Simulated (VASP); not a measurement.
Write the native input for VASP 6.6.1 that does the following.

* Task: single point
* Functional: PBE
* Potentials or basis: VASP PAW PBE potentials, release 64 (Y_sv)
* Cutoff: 520 eV
* k mesh: 10 × 10 × 3
* Occupations: fermi-dirac, width 0.08 eV
* Spin: no spin polarisation
* Dipole correction: no
* Further INCAR settings: ALGO = Normal; EDIFF = 1e-07; NBANDS = 30

The structure of Y lies in POSCAR:

```
Y
1.0
    2.8702305473      0.0000000000      0.0000000000
   -1.4351152737      2.4856925687      0.0000000000
    0.0000000000      0.0000000000      9.1237463633
Y
4
Direct
    0.0000000000      0.0000000000      0.0000000000
    0.0000000000      0.0000000000      0.5000000000
    0.3333333333      0.6666666667      0.2500000000
    0.6666666667      0.3333333333      0.7500000000
```

The input as run:

INCAR

```
PREC = Accurate ; ENCUT = 520
EDIFF = 1E-7 ; ISMEAR = -1
SIGMA = 0.08 ; LREAL = False
LASPH = True ; NELM = 60
ALGO = Normal ; ISIF = 2
LWAVE = False ; LCHARG = False
GGA = PE ; NBANDS = 30
```

KPOINTS

```
Automatic mesh
0
Gamma
  10 10 3
```

Potentials or basis: VASP PAW PBE potentials, release 64 (Y_sv).

The run is started by

```sh
$ cat potpaw_PBE.64/Y_sv/POTCAR > POTCAR
$ mpirun -np 1 vasp_std > vasp.out
```

It gave:

| Property | Result |
| --- | --- |
| Pressure | 76.7 GPa |
| Band gap on the k mesh | zero (bands 22 and 23 overlap by 2.17 eV) |

Caveat: the cell stands under pressure.

Run time: 79 s on 1 thread of AMD EPYC 9755 128-Core Processor, with other jobs on the host, peak memory 0.18 GiB.
